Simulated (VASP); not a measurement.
Here is a VASP 6.6.1 calculation.

INCAR

```
SYSTEM = LiBr
PREC = Accurate
ENCUT = 750
EDIFF = 1E-7
ISMEAR = 1
SIGMA = 0.01
LREAL = .FALSE.
LASPH = .TRUE.
NELM = 120
ALGO = Normal
ISIF = 3
LWAVE = .FALSE.
LCHARG = .FALSE.
GGA = PS
IBRION = 2
NSW = 80
EDIFFG = -0.02
GGA_COMPAT = .FALSE.
NELMIN = 4
```

Contents of KPOINTS:

```
Automatic mesh
0
G
  5 5 5
  0 0 0
```

Contents of POSCAR:

```
LiBr
1.0
    0.0000000000      2.7506500000      2.7506500000
    2.7506500000      0.0000000000      2.7506500000
    2.7506500000      2.7506500000      0.0000000000
Li Br
1 1
Direct
    0.0000000000      0.0000000000      0.0000000000
    0.5000000000      0.5000000000      0.5000000000
```

Potentials or basis: VASP PAW PBE potentials, release 64 (Li_sv, Br).

The run is started by

```console
$ cat potpaw_PBE.64/Li_sv/POTCAR potpaw_PBE.64/Br/POTCAR > POTCAR
$ mpirun -np 1 vasp_std > vasp.out
```

Q: Predict the relaxed volume.

A: 19.84 Å³/atom.

Q: What does it give for the space group after relaxing (to 0.1 Å)?

A: Fm-3m (No. 225).

Final structure:
```
Li Br
1.0
     0.00000    2.70712    2.70712
     2.70712    0.00000    2.70712
     2.70712    2.70712    0.00000
Li Br
1 1
Direct
  0.00000 0.00000 0.00000
  0.50000 0.50000 0.50000
```

Caveat: the PAW data sets were made with another functional, which shifts forces and pressure a little.

Run time: the PBEsol cell relaxation behind this (2 atoms in its input) took 19 s of wall time on one MPI rank of AMD EPYC 7R13 (Zen 3). The host was shared with other jobs, which can slow a run.
